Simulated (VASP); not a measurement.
Wanted: the native input for a VASP 6.6.1 run.

* Task: single point
* Functional: PBEsol
* Potentials or basis: VASP PAW PBE potentials, release 64 (Re_sv_GW)
* Cutoff: 560 eV
* k mesh: 6 × 6 × 6
* Occupations: gaussian, width 0.1 eV
* Spin: no spin polarisation
* Dipole correction: no
* Further INCAR settings: ALGO = Normal; EDIFF = 1e-06; NBANDS = 102

The structure of Re lies in POSCAR:

```
Re
1.0
    3.1754610701      1.8333533036      5.4154381741
   -3.1754610701      1.8333533036      5.4154381741
    0.0000000000     -3.6667066072      5.4154381741
Re
12
Direct
    0.0101900000      0.6536100000      0.0101900000
    0.0101900000      0.0101900000      0.6536100000
    0.6536100000      0.0101900000      0.0101900000
    0.9898100000      0.3463900000      0.9898100000
    0.3463900000      0.9898100000      0.9898100000
    0.9898100000      0.9898100000      0.3463900000
    0.2211800000      0.6306000000      0.2211800000
    0.2211800000      0.2211800000      0.6306000000
    0.6306000000      0.2211800000      0.2211800000
    0.7788200000      0.3694000000      0.7788200000
    0.3694000000      0.7788200000      0.7788200000
    0.7788200000      0.7788200000      0.3694000000
```

The input as run:

INCAR

```
PREC = Accurate
ENCUT = 560
EDIFF = 1E-6
ISMEAR = 0
SIGMA = 0.1
LREAL = F
LASPH = T
NELM = 120
ALGO = Normal
ISIF = 2
LWAVE = F
LCHARG = F
GGA = PS
NBANDS = 102
GGA_COMPAT = F
```

KPOINTS

```
regular mesh
0
Gamma
  6 6 6
```

Potentials or basis: VASP PAW PBE potentials, release 64 (Re_sv_GW).

Command:

```console
$ cat potpaw_PBE.64/Re_sv_GW/POTCAR > POTCAR
$ mpirun -np 1 vasp_std > vasp.out
```

It gave:

```
Pressure               : 112.5 GPa
Largest force          : 10.994 eV/Å
Band gap on the k mesh : zero (bands 90 and 91 overlap by 0.22 eV)
```

Caveat: the stress differs along the axes, from 105 to 128 GPa; the PAW data sets were made with another functional, which shifts forces and pressure a little; spin-orbit coupling is left out, which moves the levels of the heavy elements.

It took 23 min on 1 thread of Intel(R) Xeon(R) Platinum 8488C (Sapphire Rapids) (shared host), peak memory 0.63 GiB.
